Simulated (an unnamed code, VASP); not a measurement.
## Al3B2P in VASP and in the unnamed code

```xyz
6
Lattice="3.8482 -4.2715 0.0000 3.8482 4.2715 0.0000 0.0000 0.0000 3.7327" Properties=species:S:1:pos:R:3 pbc="T T T"
Al    3.8482   -2.8048    1.8664
Al    3.8482    2.8048    1.8664
Al    3.8482    0.0000    1.8664
B     1.9241    2.1357    1.8664
B     1.9241   -2.1357    1.8664
P     0.0000    0.0000    0.0000
```

Alike in both runs: task relaxation of cell and atoms; functional PBE; k mesh 4 × 4 × 6; occupations gaussian, width 0.1 eV; no spin polarisation.

```csv
,VASP,unnamed code
version,VASP 6.6.1,unnamed code
potentials or method,"VASP PAW PBE potentials, release 64 (Al, B, P)","scalar-relativistic, plane waves, PAW"
plane-wave cutoff (eV),600,420
valence electrons in the cell,20,20
```

|  | VASP | unnamed code | unnamed code less VASP |
| --- | --- | --- | --- |
| gap on the k mesh at the Fermi level, each at its own relaxed structure (eV) | none | none | - |
| relaxed volume (Å³/atom) | 20.42 | 20.38 | -0.040 |
| relaxed length of the cell vector where the two differ most in proportion (Å) | 3.660 | 3.646 | -0.0138 |

A gap of «none» marks a metal or a gap that the smearing closes.

Cost of the runs:

|  | VASP | unnamed code |
| --- | --- | --- |
| wall time | not given | 18 s |
| run on | 1 core | 1 thread |
| processor | Intel Xeon 8259CL | Arm Neoverse V1 |
| launch command | `mpirun -np 1 vasp_std > vasp.out` | `dft run input.yaml --threads 1 --pin off --max-ram 2560MiB --backend cpu --events-out ev --progress --plain --runs-dir out` |

Each run was timed once on a shared host, so it is rough. The unnamed code's time covers its whole relaxation, of 4 steps. The unnamed code was a development build. These times show the scale of the cost.
